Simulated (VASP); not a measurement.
## Ho3N: single point with PBE

Crystal: Ho3N.

```
CELL_PARAMETERS angstrom
5.86382 0.00000 0.00000
-2.93191 5.07822 0.00000
0.00000 0.00000 3.12836
ATOMIC_POSITIONS crystal
Ho 0.83333 0.16667 0.50000
Ho 0.83333 0.66667 0.50000
Ho 0.33333 0.16667 0.50000
N 0.33333 0.66667 0.00000
```

The cell was built from a structure type or drawn by symmetry, and may not be a known phase.

```yaml
Program: VASP 6.6.1
Task: single point
Functional: PBE
Potentials_or_basis: VASP PAW PBE potentials, release 64 (Ho_3, N), 4f in core
Cutoff: 600 eV
k_mesh: 5 × 5 × 5
Occupations: gaussian, width 0.2 eV
Spin: no spin polarisation
```

The pressure is 0.8 GPa and the band gap on the k mesh is zero (bands 16 and 17 overlap by 0.99 eV).

Stress tensor (GPa, compression positive):
```
1.09 0.00 0.00
0.00 1.09 0.00
0.00 0.00 0.28
```

Levels at points of the mesh, in eV from the Fermi level:
```tsv
k point	band 12	band 13	band 14	band 15	band 16	band 17	band 18	band 19	band 20	band 21
(0.00, 0.00, 0.00)	-1.89	-1.89	-1.41	-1.36	-1.36	0.03	0.24	0.24	0.27	2.20
```

Wall time 56 s on 1 thread of Intel(R) Xeon(R) Platinum 8259CL CPU @ 2.50GHz (Skylake/Cascade Lake) (shared host), peak memory 0.25 GiB.

Caveat: the k points lie up to 0.40 Å⁻¹ apart, too coarse for converged energies and pressures of a metal; spin-orbit coupling is left out, which moves the levels of the heavy elements; the 4f electrons are frozen in the core, so they carry no moment and show no levels; the run has no spin polarisation. Spin polarisation is off, so any magnetic state and its effect on volume and gap are missing.
